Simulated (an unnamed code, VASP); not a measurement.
# ScHO2: VASP beside the unnamed code

INCAR

```
PREC     = Accurate       # precision mode
ENCUT    = 520            # plane-wave cutoff, eV
EDIFF    = 1E-6           # SCF threshold, eV
ISMEAR   = 0              # smearing method
SIGMA    = 0.05           # smearing width, eV
LREAL    = False          # projectors in reciprocal space
LASPH    = True           # aspherical terms in the spheres
NELM     = 100            # most SCF steps
ALGO     = Normal         # electronic algorithm
ISIF     = 2              # what is computed and relaxed
LWAVE    = False          # write WAVECAR
LCHARG   = True           # write CHGCAR
GGA      = PS             # functional
LELF     = True           # ELF
LVHAR    = True         
NBANDS   = 20             # bands
```

File KPOINTS:

```
regular mesh
0
Gamma
  9 9 9
```

The input POSCAR:

```
ScHO2
1.0
    1.6165890435      0.9333381194      4.5309241552
   -1.6165890435      0.9333381194      4.5309241552
    0.0000000000     -1.8666762389      4.5309241552
Sc H O
1 1 2
Direct
    0.0000000000      0.0000000000      0.0000000000
    0.4261836863      0.4917946823      0.5158099735
    0.5897010000      0.5897010000      0.5897010000
    0.4102990000      0.4102990000      0.4102990000
```

Input for the unnamed code:

```yaml
crystal:
  lattice:
    - [1.6165890435, 0.9333381194, 4.5309241552]
    - [-1.6165890435, 0.9333381194, 4.5309241552]
    - [0.0, -1.8666762389, 4.5309241552]
  atoms:
    - { symbol: Sc, position: [0.0, 0.0, 0.0] }
    - { symbol: H, position: [0.4261836863, 0.4917946823, 0.5158099735] }
    - { symbol: O, position: [0.589701, 0.589701, 0.589701] }
    - { symbol: O, position: [0.410299, 0.410299, 0.410299] }
basis:
  ecutwfc: 420
kpoints:
  mp_grid: { grid: [9, 9, 9] }
hamiltonian:
  xc: pbesol
scf:
  occupations: { method: gaussian, width: 0.05 }
output:
  forces: true
  stress: true
  eigenvalues: true
```

Alike in both runs: task single point; functional PBEsol; k mesh 9 × 9 × 9; occupations gaussian, width 0.05 eV; no spin polarisation.

```csv
,VASP,unnamed code
version,VASP 6.6.1,unnamed code
potentials or method,"VASP PAW PBE potentials, release 64 (Sc_sv, H, O)","scalar-relativistic, plane waves, PAW"
plane-wave cutoff (eV),520,420
valence electrons in the cell,24,24
```

The unnamed code gave:

- gap on the k mesh at the Fermi level (eV): 4.02
- least direct gap on the mesh (eV): 4.33
- pressure (GPa): 2.6
- traceless stress, the component that is largest in VASP (GPa): 15.30
- rms of the force components (eV/Å): 1.970

Question: What did VASP give for the same quantities?

Answer: gap on the k mesh at the Fermi level (eV): 4.00; least direct gap on the mesh (eV): 4.32; pressure (GPa): 3.4; traceless stress, the component that is largest in VASP (GPa): 15.61; rms of the force components (eV/Å): 2.036.

VASP's potentials were made for PBE, not for PBEsol. Atom by atom the forces differ by 0.085 eV/Å (rms over components).
